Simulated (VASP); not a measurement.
Write the native input for VASP 6.6.1 that does the following.

| Quantity | Value |
| --- | --- |
| Task | single point |
| Functional | PBE |
| Potentials or basis | VASP PAW PBE potentials, release 64 (Ga_d, P) |
| Cutoff | 400 eV |
| k mesh | 9 × 9 × 1 |
| Occupations | gaussian, width 0.02 eV |
| Spin | no spin polarisation |
| Dipole correction | yes |
| Further INCAR settings | ALGO = Normal; EDIFF = 1e-06; NBANDS = 16; NELMDL = -8 |

The structure of GaP lies in POSCAR:

```
GaP
1.0
    3.7020000000      0.0000000000      0.0000000000
   -1.8510000000      3.2060260448      0.0000000000
    0.0000000000      0.0000000000     28.0000000000
Ga P
1 1
Direct
    0.3333333333      0.6666666667      0.5000000000
    0.6666666667      0.3333333333      0.5000000000
```

One way to write it, as run:

INCAR

```
ALGO = Normal
DIPOL = 0.5 0.5 0.500
EDIFF = 1E-6
ENCUT = 400
GGA = PE
GGA_COMPAT = False
IDIPOL = 3
ISIF = 2
ISMEAR = 0
LASPH = True
LCHARG = False
LDIPOL = True
LREAL = False
LWAVE = False
NBANDS = 16
NELM = 120
NELMDL = -8
PREC = Accurate
SIGMA = 0.02
```

KPOINTS

```
k-points
0
Gamma
  9 9 1
```

Potentials or basis: VASP PAW PBE potentials, release 64 (Ga_d, P).

Run with:

```sh
$ cat potpaw_PBE.64/Ga_d/POTCAR potpaw_PBE.64/P/POTCAR > POTCAR
$ mpirun -np 1 vasp_std > vasp.out
```

Results of the run:

| Quantity | Value |
| --- | --- |
| Band gap on the k mesh | 2.42 eV |

Wall time 110 s on 1 thread of Intel(R) Xeon(R) Processor (Emerald Rapids), on a shared host, peak memory 0.33 GiB.
